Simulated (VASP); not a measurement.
## Sn8O15 (a cell with a defect): single point with PBE

The system is Sn8O15 (a cell with a defect).

```
Sn O
1.0
     4.82746    4.82746    0.00000
    -4.82746    4.82746    0.00000
     0.00000    0.00000    6.47591
Sn O
8 15
Direct
  0.99945 0.49216 0.22712
  0.49450 0.00081 0.25117
  0.99614 0.00253 0.00071
  0.49906 0.49778 0.00070
  0.99948 0.49217 0.77430
  0.49457 0.00084 0.75020
  0.99414 0.98575 0.50068
  0.53659 0.50372 0.50059
  0.96886 0.80254 0.23913
  0.46741 0.31323 0.26288
  0.02517 0.19334 0.25566
  0.52589 0.69106 0.25371
  0.30329 0.97832 0.00065
  0.79737 0.46129 0.00072
  0.19778 0.52236 0.00075
  0.68813 0.03457 0.00072
  0.96890 0.80252 0.76230
  0.46749 0.31333 0.73841
  0.02530 0.19334 0.74577
  0.52576 0.69099 0.74755
  0.30046 0.95232 0.50073
  0.90059 0.54101 0.50069
  0.69020 0.03403 0.50066
```

- Program: VASP 6.6.1
- Task: single point
- Functional: PBE
- Potentials or basis: VASP PAW PBE potentials, release 64 (Sn_d, O)
- Cutoff: 520 eV
- k mesh: 1 × 1 × 1
- Occupations: fermi-dirac, width 0.01 eV
- Spin: no spin polarisation
- Dipole correction: no
- Charge: 2
- Further INCAR settings: ALGO = Normal; EDIFF = 1e-06; NBANDS = 118; NELECT = 200.0

The largest force is 2.000 eV/Å.

Forces in eV/Å, atoms in the order of the input:
```
Sn  -0.036  0.141  0.092
Sn   0.006  0.018  0.014
Sn   0.010  0.061 -0.001
Sn   0.066  0.073 -0.009
Sn  -0.036  0.140 -0.094
Sn   0.006  0.015 -0.015
Sn  -0.094  0.140  0.003
Sn   0.519  0.482  0.011
O    0.147  0.087  0.106
O    0.042  0.011  0.003
O    0.023  0.099 -0.006
O   -0.043  0.030 -0.032
O    0.000 -0.001  0.003
O    0.022  0.068 -0.002
O    0.040  0.074 -0.002
O    0.070  0.055 -0.003
O    0.144  0.087 -0.108
O    0.049  0.004 -0.001
O    0.021  0.097  0.005
O   -0.048  0.038  0.034
O   -0.001  0.000 -0.004
O   -0.924 -1.774  0.004
O    0.017  0.057  0.003
```

Levels at points of the mesh, in eV from the Fermi level:
```csv
k point,band 98,band 99,band 100,band 101,band 102,band 103
"(0.00, 0.00, 0.00)",-0.59,-0.57,-0.25,0.26,3.24,3.57
```

It took 97 s on 1 thread of Intel Xeon 8481C, on a shared host, peak memory 0.33 GiB.

Caveat: the k points lie up to 0.97 Å⁻¹ apart, too coarse for converged energies, forces and pressures; the cell carries a net charge on a neutralising background, which shifts energy and pressure; the cell is charged against a uniform background, so pressure and absolute levels hang on convention; spin-orbit coupling is left out, which moves the levels of the heavy elements.
